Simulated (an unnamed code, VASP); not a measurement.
Ni: VASP beside the unnamed code

```xyz
2
Lattice="0.0000 2.2962 2.2962 2.2962 0.0000 2.2962 2.2962 2.2962 0.0000" Properties=species:S:1:pos:R:3 pbc="T T T"
Ni    2.2962    2.2962    2.2962
Ni    3.4443    3.4443    3.4443
```

Alike in both runs: task relaxation of cell and atoms; functional PBE; k mesh 6 × 6 × 6; occupations gaussian, width 0.1 eV; collinear spin.

|  | VASP | unnamed code |
| --- | --- | --- |
| version | VASP 6.6.1 | unnamed code |
| potentials or method | VASP PAW PBE potentials, release 64 (Ni_sv_GW), cutoff 590 eV | scalar-relativistic, plane waves, PAW |
| valence electrons in the cell | 36 | 36 |

|  | VASP | unnamed code | unnamed code less VASP |
| --- | --- | --- | --- |
| gap on the k mesh at the Fermi level, each at its own relaxed structure (eV) | none | none | - |
| net moment per atom (μB) | 0.82 | 0.82 | +0.001 |
| size of the moment on the site where the two differ most (μB) | 0.85 | 0.85 | +0.002 |
| relaxed volume (Å³/atom) | 16.46 | 16.60 | +0.147 |
| relaxed cell length with the largest relative difference (Å) | 3.597 | 3.608 | +0.0107 |

Site moments also hang on the region over which each program counts them. A gap of «none» marks a metal or a gap that the smearing closes.

The k mesh is coarse, so the values compare programs but aren't converged. Noted on VASP's run: the volume moved by over 15 %.
